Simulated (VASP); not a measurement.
Sr:

```
Sr
1.0
    -3.78333    3.78333    2.06570
     3.78333   -3.78333    2.06570
     3.78333    3.78333   -2.06570
Sr
2
Direct
  0.00000 0.00000 0.00000
  0.75000 0.25000 0.50000
```

| Item | Value |
| --- | --- |
| Program | VASP 6.6.1 |
| Task | relaxation of cell and atoms |
| Functional | LDA |
| Potentials or basis | VASP PAW LDA potentials, release 64 (Sr_sv) |
| Cutoff | 500 eV |
| k mesh | 9 × 9 × 6 |
| Occupations | fermi-dirac, width 0.1 eV |
| Spin | no spin polarisation |

At the start: pressure -1.5 GPa; volume 59.14 Å³/atom.

**Question.** Where does the relaxation end?

**Answer.** Over 7 steps the energy falls by 62.1 meV/atom and the volume is 47.80 Å³/atom (-19.2 %); space group I4_1/amd (No. 141, to 0.1 Å) before and after.

Step by step:
```
step  energy change (eV)  largest force (eV/Å)  pressure (GPa)  volume (Å³)
   1              0.0000                0.0004           -1.49       118.27
   2             -0.0751                0.0003           -1.05       109.11
   3             -0.1205                0.0001           -0.30        98.78
   4             -0.1229                0.0003            0.00        95.68
   5             -0.1229                0.0003           -0.04        96.10
   6             -0.1240                0.0004           -0.02        95.76
   7             -0.1241                0.0008            0.00        95.59
```

Final structure:
```cif
data_structure
_symmetry_space_group_name_H-M 'P 1'
_symmetry_Int_Tables_number 1
_cell_length_a 5.3553
_cell_length_b 5.3553
_cell_length_c 5.3565
_cell_angle_alpha 97.279
_cell_angle_beta 97.279
_cell_angle_gamma 138.257
_cell_volume 95.59
loop_
_atom_site_label
_atom_site_type_symbol
_atom_site_fract_x
_atom_site_fract_y
_atom_site_fract_z
_atom_site_occupancy
Sr1 Sr 0.00000 0.00000 0.00000 1
Sr2 Sr 0.75000 0.25000 0.50000 1
```

Caveat: the volume moved by over 15 % at a fixed basis, so the end points are rough.

Run time: the LDA cell relaxation behind this (2 atoms in its input) took 44 min of wall time on one MPI rank of virtual AMD Turin. Command: `mpirun -np 1 vasp_std > vasp.out`. The host was shared with other jobs.
